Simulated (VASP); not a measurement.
Pb, 1 atom in the cell. Symmetry: Fm-3m, No. 225, cubic system. The conventional cell has a = 6.687 Å, b = 6.687 Å, c = 6.687 Å, α = 90.00°, β = 90.00°, γ = 90.00°. 

```yaml
Program: VASP 6.6.1
Task: single point
Functional: LDA
Potentials_or_basis: VASP PAW LDA potentials, release 64 (Pb_d)
Cutoff: 500 eV
k_mesh: 6 × 6 × 6
Occupations: fermi-dirac, width 0.15 eV
Spin: no spin polarisation
Dipole_correction: no
Further_INCAR_settings: ALGO = Normal; EDIFF = 1e-06; NBANDS = 13
```

Potentials or basis: VASP PAW LDA potentials, release 64 (Pb_d).

Run with:

```console
$ cat potpaw_LDA.64/Pb_d/POTCAR > POTCAR
$ mpirun -np 1 vasp_std > vasp.out
```

Hardware: 1 thread of Intel(R) Xeon(R) Processor (Emerald Rapids), on a shared host.

Q: Estimate the wall time of this run.

A: Wall time 12 s on 1 thread of Intel(R) Xeon(R) Processor (Emerald Rapids) (shared host), peak memory 0.17 GiB. Counts: scf iterations 11, k points 16.
